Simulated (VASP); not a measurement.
Here is a VASP 6.6.1 calculation.

The input INCAR:

```
SYSTEM = C
PREC     = Accurate       ! precision mode
ENCUT    = 600            ! plane-wave cutoff, eV
EDIFF    = 1E-6           ! SCF threshold, eV
ISMEAR   = 0              ! smearing method
SIGMA    = 0.02           ! smearing width, eV
LREAL    = .False.        ! projectors in reciprocal space
LASPH    = .True.         ! aspherical terms in the spheres
NELM     = 120            ! most SCF steps
ALGO     = Normal         ! electronic algorithm
ISIF     = 2              ! what is computed and relaxed
LWAVE    = .False.        ! write WAVECAR
LCHARG   = .True.         ! write CHGCAR
GGA      = PE             ! functional
IVDW     = 12             ! dispersion correction
LELF     = .True.         ! ELF
LVHAR    = .True.       
NBANDS   = 11             ! bands
GGA_COMPAT= .False.
```

KPOINTS

```
regular mesh
0
Gamma
  18 18 18
  0 0 0
```

File POSCAR:

```
C
1.0
    0.0000000000      1.7731621341      1.7731621341
    1.7731621341      0.0000000000      1.7731621341
    1.7731621341      1.7731621341      0.0000000000
C
2
Direct
    0.0000000000      0.0000000000      0.0000000000
    0.2500000000      0.2500000000      0.2500000000
```

Potentials or basis: VASP PAW PBE potentials, release 64 (C).

Launch:

```bash
$ cat potpaw_PBE.64/C/POTCAR > POTCAR
$ mpirun -np 1 vasp_std > vasp.out
```

Predict the band gap on the k mesh.

4.19 eV (least direct gap 5.64 eV).

Predict the dispersion energy per atom.

-0.195 eV.

 A k mesh can miss the band edges.

The PBE+D3(BJ) single point behind this (2 atoms in its input) took 22 s of wall time on one MPI rank of Intel Xeon 8481C. The host was shared with other jobs.
